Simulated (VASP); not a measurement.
# HfB5C2 (P6/mmm) in VASP: further runs

Runs on HfB5C2. Level: PBE. Tasks: relaxation of cell and atoms, single point.

Everything below comes from runs of VASP 6.6.1. Logs are shortened: lines on timing, memory, paths and dates and some standing lists are left out, and cuts for length are marked.

**1. The cell of the first run**

The structure is hexagonal, space group P6/mmm (No. 191). Conventional cell: a = 3.216 Å, b = 3.216 Å, c = 8.039 Å, α = 90.00°, β = 90.00°, γ = 120.00°. Within 3.3 Å of Hf (site symmetry 6/mmm) lie 2 C at 2.41 Å and 12 B at 2.46 Å and 6 Hf at 3.22 Å. Within 2.5 Å of B (site symmetry 3m) lie 3 B at 1.86 Å and 3 C at 2.02 Å and 3 Hf at 2.46 Å. Within 2.1 Å of B (site symmetry 6/mmm) lie 2 C at 1.61 Å. C (site symmetry 6mm) has 7 B at 1.61 to 2.02 Å within 2.1 Å.

**2. Relaxation of cell and atoms, PBE**

File INCAR:

```
SYSTEM = HfB5C2
ALGO = Normal ; EDIFF = 1E-7
EDIFFG = -0.08 ; ENCUT = 600
GGA = PE ; GGA_COMPAT = .FALSE.
IBRION = 2 ; ISIF = 3
ISMEAR = 0 ; LASPH = .TRUE.
LCHARG = .FALSE. ; LREAL = .FALSE.
LWAVE = .FALSE. ; NELM = 120
NELMIN = 4 ; NSW = 36
PREC = Accurate ; SIGMA = 0.2
```

File KPOINTS:

```
k-points
0
G
  6 6 2
  0 0 0
```

File POSCAR:

```
HfB5C2
1.0
    3.2157870800      0.0000000000      0.0000000000
   -1.6078935400      2.7849533000      0.0000000000
    0.0000000000      0.0000000000      8.0394676900
Hf B C
1 5 2
Direct
    0.0000000000      0.0000000000      0.0000000000
    0.3333333300      0.6666666700      0.8000000000
    0.6666666700      0.3333333300      0.8000000000
    0.0000000000      0.0000000000      0.5000000000
    0.6666666700      0.3333333300      0.2000000000
    0.3333333300      0.6666666700      0.2000000000
    0.0000000000      0.0000000000      0.7000000000
    0.0000000000      0.0000000000      0.3000000000
```

Potentials or basis: VASP PAW PBE potentials, release 64 (Hf_pv, B, C).

Command:

```
$ cat potpaw_PBE.64/Hf_pv/POTCAR potpaw_PBE.64/B/POTCAR potpaw_PBE.64/C/POTCAR > POTCAR
$ mpirun -np 1 vasp_std > vasp.out
```

OUTCAR:

```text
SYSTEM = HfB5C2
   EDIFF = 1E-7
   EDIFFG = -0.08
   ENCUT = 600
   GGA = PE
   IBRION = 2
   ISIF = 3
   ISMEAR = 0
   LASPH = .TRUE.
   LREAL = .FALSE.
   NELM = 120
   NELMIN = 4
   NSW = 36
   PREC = Accurate

 ion  position               nearest neighbor table
   1  0.000  0.000  0.000-   7 2.41   8 2.41   5 2.46   6 2.46   2 2.46   3 2.46   2 2.46   6 2.46
                             3 2.46   5 2.46   3 2.46   5 2.46   2 2.46   6 2.46
   2  0.333  0.667  0.800-   3 1.86   3 1.86   3 1.86   7 2.02   7 2.02   7 2.02   1 2.46   1 2.46
                             1 2.46
   3  0.667  0.333  0.800-   2 1.86   2 1.86   2 1.86   7 2.02   7 2.02   7 2.02   1 2.46   1 2.46
                             1 2.46
   4  0.000  0.000  0.500-   7 1.61   8 1.61
   5  0.667  0.333  0.200-   6 1.86   6 1.86   6 1.86   8 2.02   8 2.02   8 2.02   1 2.46   1 2.46
                             1 2.46
   6  0.333  0.667  0.200-   5 1.86   5 1.86   5 1.86   8 2.02   8 2.02   8 2.02   1 2.46   1 2.46
                             1 2.46
   7  0.000  0.000  0.700-   4 1.61   3 2.02   2 2.02   2 2.02   3 2.02   3 2.02   2 2.02   1 2.41

   8  0.000  0.000  0.300-   4 1.61   5 2.02   6 2.02   6 2.02   5 2.02   5 2.02   6 2.02   1 2.41

  LATTYP: Found a hexagonal cell.
 ALAT       =     3.2157870800
 C/A-ratio  =     2.4999999969

  Lattice vectors:

 A1 = (   3.2157870800,   0.0000000000,   0.0000000000)
 A2 = (  -1.6078935400,   2.7849533000,   0.0000000000)
 A3 = (   0.0000000000,   0.0000000000,   8.0394676900)

Analysis of symmetry for initial positions (statically):
=====================================================================
 Subroutine PRICEL returns:
 Original cell was already a primitive cell.

 Routine SETGRP: Setting up the symmetry group for a
 hexagonal supercell.

 Subroutine GETGRP returns: Found 24 space group operations
 (whereof 24 operations were pure point group operations)
 out of a pool of 24 trial point group operations.

The static configuration has the point symmetry D_6h.

Analysis of symmetry for dynamics (positions and initial velocities):
=====================================================================
 Subroutine PRICEL returns:
 Original cell was already a primitive cell.

 Routine SETGRP: Setting up the symmetry group for a
 hexagonal supercell.

 Subroutine GETGRP returns: Found 24 space group operations
 (whereof 24 operations were pure point group operations)
 out of a pool of 24 trial point group operations.

The dynamic configuration has the point symmetry D_6h.

 Subroutine INISYM returns: Found 24 space group operations
 (whereof 24 operations are pure point group operations),
 and found     1 'primitive' translations

----------------------------------------------------------------------------------------

                                     Primitive cell

  volume of cell :      72.0000

  direct lattice vectors                    reciprocal lattice vectors
     3.215787080  0.000000000  0.000000000     0.310965862  0.179536224  0.000000000
    -1.607893540  2.784953300  0.000000000     0.000000000  0.359072448  0.000000000
     0.000000000  0.000000000  8.039467690     0.000000000  0.000000000  0.124386345

  length of vectors
     3.215787080  3.215787076  8.039467690     0.359072448  0.359072448  0.124386345

  position of ions in fractional coordinates (direct lattice)
     0.000000000  0.000000000  0.000000000
     0.333333330  0.666666670  0.800000000
     0.666666670  0.333333330  0.800000000
     0.000000000  0.000000000  0.500000000
     0.666666670  0.333333330  0.200000000
     0.333333330  0.666666670  0.200000000
     0.000000000  0.000000000  0.700000000
     0.000000000  0.000000000  0.300000000

  ion indices of the primitive-cell ions
   primitive index   ion index
                 1           1
                 2           2
                 3           3
                 4           4
                 5           5
                 6           6
                 7           7
                 8           8

----------------------------------------------------------------------------------------

 KPOINTS: k-points

Automatic generation of k-mesh.
 Grid dimensions read from file:
 generate k-points for:    6    6    2

 Generating k-lattice:

  Cartesian coordinates                     Fractional coordinates (reciprocal lattice)
     0.051827644  0.029922704  0.000000000     0.166666667  0.000000000  0.000000000
     0.000000000  0.059845408  0.000000000     0.000000000  0.166666667  0.000000000
     0.000000000  0.000000000  0.062193172     0.000000000  0.000000000  0.500000000

  Length of vectors
     0.059845408  0.059845408  0.062193172

  Shift w.r.t. Gamma in fractional coordinates (k-lattice)
     0.000000000  0.000000000  0.000000000

 Subroutine IBZKPT returns following result:
 ===========================================

 Found     14 irreducible k-points:

 Following reciprocal coordinates:
            Coordinates               Weight
  0.000000  0.000000  0.000000      1.000000
  0.166667 -0.000000  0.000000      6.000000
  0.333333  0.000000  0.000000      6.000000
  0.500000  0.000000  0.000000      3.000000
  0.166667  0.166667  0.000000      6.000000
  0.333333  0.166667  0.000000     12.000000
  0.333333  0.333333  0.000000      2.000000
  0.000000  0.000000  0.500000      1.000000
  0.166667 -0.000000  0.500000      6.000000
  0.333333  0.000000  0.500000      6.000000
  0.500000  0.000000  0.500000      3.000000
  0.166667  0.166667  0.500000      6.000000
  0.333333  0.166667  0.500000     12.000000
  0.333333  0.333333  0.500000      2.000000
   k-points           NKPTS =     14   k-points in BZ     NKDIM =     14   number of bands    NBANDS=     21
   number of dos      NEDOS =    301   number of ions     NIONS =      8
   total plane-waves  NPLWV =  50176
   dimension x,y,z NGX =    28 NGY =   28 NGZ =   64
   dimension x,y,z NGXF=    56 NGYF=   56 NGZF=  128
   ions per type =               1   5   2
   NGX,Y,Z   is equivalent  to a cutoff of  14.48, 14.48, 13.23 a.u.
   NGXF,Y,Z  is equivalent  to a cutoff of  28.95, 28.95, 26.47 a.u.
 SYSTEM =  HfB5C2
   PREC   = accura    normal or accurate (medium, high low for compatibility)
   ISTART =      0    job   : 0-new  1-cont  2-samecut
   ICHARG =      2    charge: 1-file 2-atom 10-const
   ISPIN  =      1    spin polarized calculation?
   LNONCOLLINEAR =      F non collinear calculations
   LSORBIT =      F    spin-orbit coupling
   LASPH  =      T    aspherical Exc in radial PAW
   ENCUT  =  600.0 eV  44.10 Ry    6.64 a.u.   6.42  6.42 16.06*2*pi/ulx,y,z
   NELM   =    120;   NELMIN=  4; NELMDL= -5     # of ELM steps
   EDIFF  = 0.1E-06   stopping-criterion for ELM
   LREAL  =      F    real-space projection
   EDIFFG = -.8E-01   stopping-criterion for IOM
   NSW    =     36    number of steps for IOM
   IBRION =      2    ionic relax: 0-MD 1-quasi-New 2-CG
   NFREE  =      1    steps in history (QN), initial steepest desc. (CG)
   ISIF   =      3    stress and relaxation
   ISYM   =      2    0-nonsym 1-usesym 2-fastsym
   POTIM  = 0.5000    time-step for ionic-motion
   TEBEG  =    0.0;   TEEND  =   0.0 temperature during run
   PSTRESS=    0.0 pullay stress
   NELECT =      33.0000    total number of electrons
   NUPDOWN=      -1.0000    fix difference up-down
   EMIN   =  10.00;   EMAX   =-10.00  energy-range for DOS
   EFERMI =   0.00;   METHOD = LEGACY
   ISMEAR =     0;   SIGMA  =   0.20  broadening in eV -4-tet -1-fermi 0-gaus
   EFERMI_NEDOS =   21; number of points for ismear=-14 and -15
   IALGO  =     38    algorithm
   IMIX   =      4    mixing-type and parameters
     AMIX     =   0.40;   BMIX     =  1.00
     AMIX_MAG =   1.60;   BMIX_MAG =  1.00
  volume/ion in A,a.u.               =       9.00        60.73
  Fermi-wavevector in a.u.,A,eV,Ry     =   1.262221  2.385251 21.676818  1.593201
  Thomas-Fermi vector in A             =   2.395640
   LORBIT       =      0    0 simple, 1 ext, 2 COOP (PROOUT), +10 PAW based schemes
   GGA     = PE    functional components
   LHFCALC =     F    Hartree Fock is set to
   AEXX    =    0.0000 exact exchange contribution
   IVDW    =     0    specifies the selected vdW correction
   LEPSILON=     F    determine dielectric tensor
   LRPA    =     F    only Hartree local field effects (RPA)
 conjugate gradient relaxation of ions
 non-spin polarized calculation
 Gauss-broadening in eV      SIGMA  =   0.20
  energy-cutoff  :      600.00
  volume of cell :       72.00
 maximum number of plane-waves:      2420
 NGX is ok and might be reduce to    28
   NGX = 13   NGY = 13   NGZ = 33

--------------------------------------- Ionic step        1  -------------------------------------------

 number of electron      32.9999999 magnetization

 Free energy of the ion-electron system (eV)
  ---------------------------------------------------
  ext. energy  EPLUGINS =         0.00000000
  ---------------------------------------------------
  free energy    TOTEN  =       -53.97228377 eV

  energy without entropy =      -53.87660842  energy(sigma->0) =      -53.92444609

------------------------ aborting loop because EDIFF is reached ----------------------------------------

  FORCE on cell =-STRESS in cart. coord.  units (eV):
  Direction    XX          YY          ZZ          XY          YZ          ZX
  --------------------------------------------------------------------------------------
  -------------------------------------------------------------------------------------
  Total       -2.9964007     -2.9964007     -5.1054137     -0.0000000     -0.0000000      0.0000000
  in kB      -66.6772961    -66.6772958   -113.6080292     -0.0000000     -0.0000000      0.0000000
  external PRESSURE =     -82.3208737 kB  Pullay stress =       0.0000000 kB
[... 107 lines left out ...]
  FREE ENERGIE OF THE ION-ELECTRON SYSTEM (eV)
  ---------------------------------------------------
  free  energy   TOTEN  =       -54.6062947551 eV

  energy  without entropy=      -54.5319555199  energy(sigma->0) =      -54.56912514

[... ionic steps 4 to 8 ...]

--------------------------------------- Ionic step        9  -------------------------------------------

 number of electron      33.0000001 magnetization

------------------------ aborting loop because EDIFF is reached ----------------------------------------

  FORCE on cell =-STRESS in cart. coord.  units (eV):
  Direction    XX          YY          ZZ          XY          YZ          ZX
  --------------------------------------------------------------------------------------
  -------------------------------------------------------------------------------------
  Total        0.8111101      0.8111101      1.3731607      0.0000000      0.0000000      0.0000000
  in kB       19.0146703     19.0146703     32.1906952      0.0000000      0.0000000      0.0000000
  external PRESSURE =      23.4066786 kB  Pullay stress =       0.0000000 kB
[... 69 lines left out ...]
  energy  without entropy=      -54.6857614945  energy(sigma->0) =      -54.71171136

--------------------------------------- Ionic step       11  -------------------------------------------

 number of electron      33.0000002 magnetization

 Free energy of the ion-electron system (eV)
  ---------------------------------------------------
  ext. energy  EPLUGINS =         0.00000000
  ---------------------------------------------------
  free energy    TOTEN  =       -54.73836973 eV

  energy without entropy =      -54.68664427  energy(sigma->0) =      -54.71250700

 E-fermi :   7.3623     XC(G=0): -11.9041

 val. band max:        7.3283642427   @ k =   0.1667   0.1667   0.0000
 cond. band min:       7.3629042535   @ k =   0.5000   0.0000   0.0000
 fundamental gap:      0.0345400108
 Fermi energy:         7.3623481119

 k-point     1 :       0.0000    0.0000    0.0000
  band No.  band energies     occupation
      1     -24.3437      2.00000
      2     -23.4884      2.00000
      3     -23.4884      2.00000
      4      -9.7506      2.00000
      5      -8.9668      2.00000
      6      -4.7409      2.00000
[... 360 lines left out ...]
  FREE ENERGIE OF THE ION-ELECTRON SYSTEM (eV)
  ---------------------------------------------------
  free  energy   TOTEN  =       -54.7383697274 eV

  energy  without entropy=      -54.6866442738  energy(sigma->0) =      -54.71250700

 reached required accuracy - stopping structural energy minimisation
```

Run time: 5.7 min. Hardware: 1 thread of Intel Xeon 8481C, shared host; peak memory 0.24 GiB.

Results:

* Free energy: -54.7384 eV
* Relaxed volume: 8.63 Å³/atom
* Relaxed cell: a = 3.123 Å, b = 3.123 Å, c = 8.178 Å, α = 90.00°, β = 90.00°, γ = 120.00°
* Space group after relaxing (to 0.1 Å): P6/mmm (No. 191)
* Energy gained by relaxing: 95.8 meV/atom
* Ionic steps: 11
* Pressure after relaxing: 0.0 GPa
* Largest force after relaxing: 0.020 eV/Å
* Band gap on the k mesh: zero (an odd number of electrons rules out a gap without spin polarisation)

Forces on the atoms (eV/Å):
```
Hf   0.000  0.000  0.000
B    0.000  0.000  0.000
B    0.000  0.000  0.000
B    0.000  0.000  0.000
B    0.000  0.000  0.000
B    0.000  0.000  0.000
C    0.000  0.000  0.020
C    0.000  0.000 -0.020
```

Stress tensor (GPa, compression positive):
```
-0.14  0.00  0.00
 0.00 -0.14  0.00
 0.00  0.00  0.27
```

The path:
```tsv
step	energy change (eV)	largest force (eV/Å)	pressure (GPa)	volume (Å³)
1	0.0000	3.7046	-8.23	72.00
2	-0.4553	2.3785	12.47	67.28
3	-0.6340	0.4682	4.00	68.74
4	-0.6343	0.4631	4.33	68.67
5	-0.7235	0.1780	-1.64	70.37
6	-0.7246	0.2406	-2.35	70.59
7	-0.7570	0.1467	-1.65	69.78
8	-0.7613	0.3357	-1.15	69.34
9	-0.7607	0.1860	2.34	68.34
10	-0.7654	0.0880	0.51	68.86
11	-0.7661	0.0203	0.00	69.08
```

Final structure:
```
Hf B C
1.0
     3.12313    0.00000    0.00000
    -1.56156    2.70471    0.00000
     0.00000    0.00000    8.17758
Hf B C
1 5 2
Direct
  0.00000 0.00000 0.00000
  0.33333 0.66667 0.79302
  0.66667 0.33333 0.79302
  0.00000 0.00000 0.50000
  0.66667 0.33333 0.20698
  0.33333 0.66667 0.20698
  0.00000 0.00000 0.67835
  0.00000 0.00000 0.32165
```

Caveat: the k points lie up to 0.39 Å⁻¹ apart in the final cell, too coarse for converged energies and pressures of a metal; spin-orbit coupling is left out, which moves the levels of the heavy elements; an odd number of electrons without spin polarisation forces a metal; a magnetic or distorted state may lie lower.

**3. Single point, PBE**

This run uses another cell than the first one, of 8.64 Å³/atom.

File INCAR:

```
SYSTEM = HfB5C2
PREC     = Accurate       ! precision mode
ENCUT    = 600            ! plane-wave cutoff, eV
EDIFF    = 1E-6           ! SCF threshold, eV
ISMEAR   = 0              ! smearing method
SIGMA    = 0.2            ! smearing width, eV
LREAL    = .FALSE.        ! projectors in reciprocal space
LASPH    = .TRUE.         ! aspherical terms in the spheres
NELM     = 120            ! most SCF steps
ALGO     = Normal         ! electronic algorithm
ISIF     = 2              ! what is computed and relaxed
LWAVE    = .FALSE.        ! write WAVECAR
LCHARG   = .TRUE.         ! write CHGCAR
GGA      = PE             ! functional
LELF     = .TRUE.         ! ELF
LVHAR    = .TRUE.       
NBANDS   = 26             ! bands
GGA_COMPAT= .FALSE.
```

File KPOINTS:

```
regular mesh
0
G
  6 6 2
  0 0 0
```

File POSCAR:

```
HfB5C2
1.0
    3.1233184315      0.0000000000      0.0000000000
   -1.5616592157      2.7048731057      0.0000000000
    0.0000000000      0.0000000000      8.1769173876
Hf B C
1 5 2
Direct
    0.0000000000      0.0000000000      0.0000000000
    0.3333333333      0.6666666667      0.7921145207
    0.6666666667      0.3333333333      0.7921145207
    0.0000000000      0.0000000000      0.5000000000
    0.6666666667      0.3333333333      0.2078854793
    0.3333333333      0.6666666667      0.2078854793
    0.0000000000      0.0000000000      0.6785780194
    0.0000000000      0.0000000000      0.3214219806
```

Potentials or basis: VASP PAW PBE potentials, release 64 (Hf_pv, B, C).

Command:

```
$ cat potpaw_PBE.64/Hf_pv/POTCAR potpaw_PBE.64/B/POTCAR potpaw_PBE.64/C/POTCAR > POTCAR
$ mpirun -np 1 vasp_std > vasp.out
```

Wall time 42 s (1 thread of Intel Xeon 8481C, shared host); peak memory 0.23 GiB.

Results (log left out):

| Property | Result |
| --- | --- |
| Free energy | -54.7348 eV |
| Pressure | -0.3 GPa |
| Largest force | 0.061 eV/Å |
| Band gap on the k mesh | zero (an odd number of electrons rules out a gap without spin polarisation) |

Forces in eV/Å, atoms in the order of the input:
```
Hf   0.000  0.000  0.000
B    0.000  0.000  0.061
B    0.000  0.000  0.061
B    0.000  0.000  0.000
B    0.000  0.000 -0.061
B    0.000  0.000 -0.061
C    0.000  0.000 -0.045
C    0.000  0.000  0.045
```

Stress tensor (GPa, compression positive):
```
-0.35  0.00  0.00
 0.00 -0.35  0.00
 0.00  0.00 -0.20
```

Levels at points of the mesh, in eV from the Fermi level:
```tsv
k point	band 13	band 14	band 15	band 16	band 17	band 18	band 19	band 20	band 21	band 22
(0.00, 0.00, 0.00)	-3.06	-2.80	-2.80	-2.35	-2.35	-0.36	1.64	2.13	2.24	2.24
(0.50, 0.00, 0.00)	-5.47	-5.45	-1.65	-0.17	-0.17	0.02	0.63	1.68	1.75	5.26
(0.00, 0.00, 0.50)	-3.36	-2.36	-2.36	-2.35	-2.35	-0.11	1.48	1.48	1.82	2.25
(0.50, 0.00, 0.50)	-5.16	-4.52	-2.03	-0.87	-0.27	0.00	1.47	2.22	2.30	4.36
```

Caveat: the k points lie up to 0.39 Å⁻¹ apart, too coarse for converged energies and pressures of a metal; spin-orbit coupling is left out, which moves the levels of the heavy elements; an odd number of electrons without spin polarisation forces a metal; a magnetic or distorted state may lie lower.

The gap in the log of VASP goes by the Fermi energy; the results here count the filled bands.